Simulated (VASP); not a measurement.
A run of VASP 6.6.1:

The input INCAR:

```
SYSTEM = BaPtPbSe3
PREC = Accurate
ENCUT = 500
EDIFF = 1E-6
ISMEAR = 0
SIGMA = 0.15
LREAL = .FALSE.
LASPH = .TRUE.
NELM = 120
ALGO = Normal
ISIF = 2
LWAVE = .FALSE.
LCHARG = .FALSE.
GGA = PE
NBANDS = 35
GGA_COMPAT = .FALSE.
```

KPOINTS

```
regular mesh
0
G
  3 3 2
  0 0 0
```

File POSCAR:

```
BaPtPbSe3
1.0
    4.6332629103      0.0000000000      0.0000000000
    0.0000000000      4.6332629103      0.0000000000
    0.0000000000      0.0000000000      9.7606523039
Ba Pt Pb Se
1 1 1 3
Direct
    0.5000000000      0.5000000000      0.0419219812
    0.0000000000      0.0000000000      0.6954095988
    0.0000000000      0.0000000000      0.4122786052
    0.0000000000      0.0000000000      0.1302157521
    0.5000000000      0.0000000000      0.7889135863
    0.0000000000      0.5000000000      0.7889135863
```

Potentials or basis: VASP PAW PBE potentials, release 64 (Ba_sv, Pt, Pb_d, Se).

Run with:

```bash
$ cat potpaw_PBE.64/Ba_sv/POTCAR potpaw_PBE.64/Pt/POTCAR potpaw_PBE.64/Pb_d/POTCAR potpaw_PBE.64/Se/POTCAR > POTCAR
$ mpirun -np 1 vasp_std > vasp.out
```

Hardware: 1 thread of Intel Xeon 8259CL, with other jobs on the host.

Question: Estimate the wall time of this run.

Answer: Wall time 2.2 min on 1 thread of Intel Xeon 8259CL (shared host), peak memory 0.29 GiB. Counts: scf iterations 18, k points 6.
